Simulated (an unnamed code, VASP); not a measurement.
MgO in VASP and in the unnamed code

Contents of INCAR:

```
ALGO = Normal ; EDIFF = 1E-7
EDIFFG = -0.002 ; ENCUT = 600
GGA_COMPAT = False ; IBRION = 2
ISIF = 3 ; ISMEAR = 0
LASPH = True ; LCHARG = False
LREAL = False ; LWAVE = False
NELM = 120 ; NELMIN = 4
NSW = 100 ; PREC = Accurate
SIGMA = 0.02
```

KPOINTS

```
k-points
0
Gamma
  6 6 4
```

Contents of POSCAR:

```
MgO
1.0
    3.3077869900      0.0000000000      0.0000000000
   -1.6538934900      2.8646275600      0.0000000000
    0.0000000000      0.0000000000      4.9828816700
Mg O
2 2
Direct
    0.3333333300      0.6666666700      0.0021597400
    0.6666666700      0.3333333300      0.5021597400
    0.3333333300      0.6666666700      0.4024402600
    0.6666666700      0.3333333300      0.9024402600
```

Input for the unnamed code:

```yaml
crystal:
  lattice:
    - [3.30778699, 0.0, 0.0]
    - [-1.65389349, 2.86462756, 0.0]
    - [0.0, 0.0, 4.98288167]
  atoms:
    - { symbol: Mg, position: [0.33333333, 0.66666667, 0.00215974] }
    - { symbol: Mg, position: [0.66666667, 0.33333333, 0.50215974] }
    - { symbol: O, position: [0.33333333, 0.66666667, 0.40244026] }
    - { symbol: O, position: [0.66666667, 0.33333333, 0.90244026] }
basis:
  ecutwfc: 420
kpoints:
  mp_grid: { grid: [6, 6, 4] }
hamiltonian:
  xc: lda
  pseudopotentials: { kind: paw, paw: { folder: soft_1 } }
scf:
  occupations: { method: gaussian, width: 0.02 }
output:
  forces: true
  stress: true
  eigenvalues: true
  write_density: true
  write_potential: true
  elf: true
  volumetric_format: npy
relax:
  adjacent_minimum: "off"
  f_tol: 0.002
  max_steps: 80
  cell: { stress_tol: 0.02 }
```

Alike in both runs: task relaxation of cell and atoms; functional LDA; k mesh 6 × 6 × 4; occupations gaussian, width 0.02 eV; no spin polarisation.

|  | VASP | unnamed code |
| --- | --- | --- |
| version | VASP 6.6.1 | unnamed code |
| potentials or method | VASP PAW LDA potentials, release 64 (Mg, O), cutoff 600 eV | scalar-relativistic, plane waves, PAW |
| valence electrons in the cell | 16 | 32 |

VASP gave:

```
gap on the k mesh at the Fermi level, each at its own relaxed structure (eV) : 3.56
relaxed volume (Å³/atom)                                                     : 10.53
relaxed cell length with the largest relative difference (Å)                 : 4.124
```

Problem. Estimate the unnamed code's values.

Solution. gap on the k mesh at the Fermi level, each at its own relaxed structure (eV): 3.54; relaxed volume (Å³/atom): 11.40; relaxed cell length with the largest relative difference (Å): 4.913.

LDA's correlation is that of Perdew and Zunger in VASP and of Perdew and Wang (1992) in the unnamed code. One of these differences is far larger than is usual between the two programs; its cause wasn't traced. VASP's potentials hold 16 valence electrons a cell and the unnamed code's 32, so a difference there can come from the potentials and not from the codes.

Time and hardware:

|  | VASP | unnamed code |
| --- | --- | --- |
| wall time | not given | 8.3 s |
| run on | 1 core | 2 threads |
| processor | Intel Xeon Platinum 8488C (Sapphire Rapids) | Intel Xeon at 2.3 GHz |
| launch command | `mpirun -np 1 vasp_std > vasp.out` | `dft run input.yaml --threads 2 --pin off --max-ram 6144MiB --backend cpu --events-out ev --progress --plain --runs-dir out` |

Each time is that of a single run on a shared host, so it is rough. The unnamed code's time covers its whole relaxation, of 8 steps. The unnamed code was a development build.
